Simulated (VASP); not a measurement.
Wanted: the native input for a VASP 6.6.1 run.

```
Task                   : relaxation of the atoms
Functional             : PBE
Potentials or basis    : VASP PAW PBE potentials, release 64 (Li_sv, H)
Cutoff                 : 520 eV
k mesh                 : 2 × 2 × 2
Occupations            : fermi-dirac, width 0.05 eV
Spin                   : no spin polarisation
Dipole correction      : no
Further INCAR settings : LREAL = Auto; ALGO = Normal; EDIFF = 1e-06; IBRION = 2; EDIFFG = -0.08; NSW = 45
```

The structure of Li16H (a cell with a defect) lies in POSCAR:

```
Li16H
1.0
    6.5700000000      0.0000000000      0.0000000000
    0.0000000000      6.5700000000      0.0000000000
    0.0000000000      0.0000000000      6.5700000000
Li H
16 1
Direct
    0.0000000000      0.0000000000      0.0000000000
    0.5000000000      0.0000000000      0.0000000000
    0.0000000000      0.5000000000      0.0000000000
    0.0000000000      0.0000000000      0.5000000000
    0.2500000000      0.2500000000      0.2500000000
    0.5000000000      0.5000000000      0.0000000000
    0.5000000000      0.0000000000      0.5000000000
    0.7500000000      0.2500000000      0.2500000000
    0.0000000000      0.5000000000      0.5000000000
    0.2500000000      0.7500000000      0.2500000000
    0.2500000000      0.2500000000      0.7500000000
    0.5000000000      0.5000000000      0.5000000000
    0.7500000000      0.7500000000      0.2500000000
    0.7500000000      0.2500000000      0.7500000000
    0.2500000000      0.7500000000      0.7500000000
    0.7500000000      0.7500000000      0.7500000000
    0.2561127000      0.8767590000      0.0075007000
```

These files were run (other wordings do the same):

INCAR

```
SYSTEM = Li16H
  PREC = Accurate
  ENCUT = 520
  EDIFF = 1E-6
  ISMEAR = -1
  SIGMA = 0.05
  LREAL = Auto
  LASPH = .TRUE.
  NELM = 100
  ALGO = Normal
  ISIF = 2
  LWAVE = .FALSE.
  LCHARG = .FALSE.
  GGA = PE
  IBRION = 2
  NSW = 45
  EDIFFG = -0.08
```

KPOINTS

```
Automatic mesh
0
G
  2 2 2
  0 0 0
```

Potentials or basis: VASP PAW PBE potentials, release 64 (Li_sv, H).

Command:

```bash
$ cat potpaw_PBE.64/Li_sv/POTCAR potpaw_PBE.64/H/POTCAR > POTCAR
$ mpirun -np 1 vasp_std > vasp.out
```

Results of the run:

```yaml
Energy_gained_by_relaxing: 1.2 meV/atom
Ionic_steps: 5
Largest_force_after_relaxing: 0.070 eV/Å
Band_gap_on_the_k_mesh: zero (an odd number of electrons rules out a gap without spin polarisation)
```

Caveat: the k points lie up to 0.48 Å⁻¹ apart, too coarse for converged energies and pressures of a metal; the relaxation stopped at a loose force limit of 0.08 eV/Å, so its end isn't a converged minimum.

Run time: 5.1 min on 1 thread of Intel Xeon 8481C, on a shared host, peak memory 0.36 GiB.
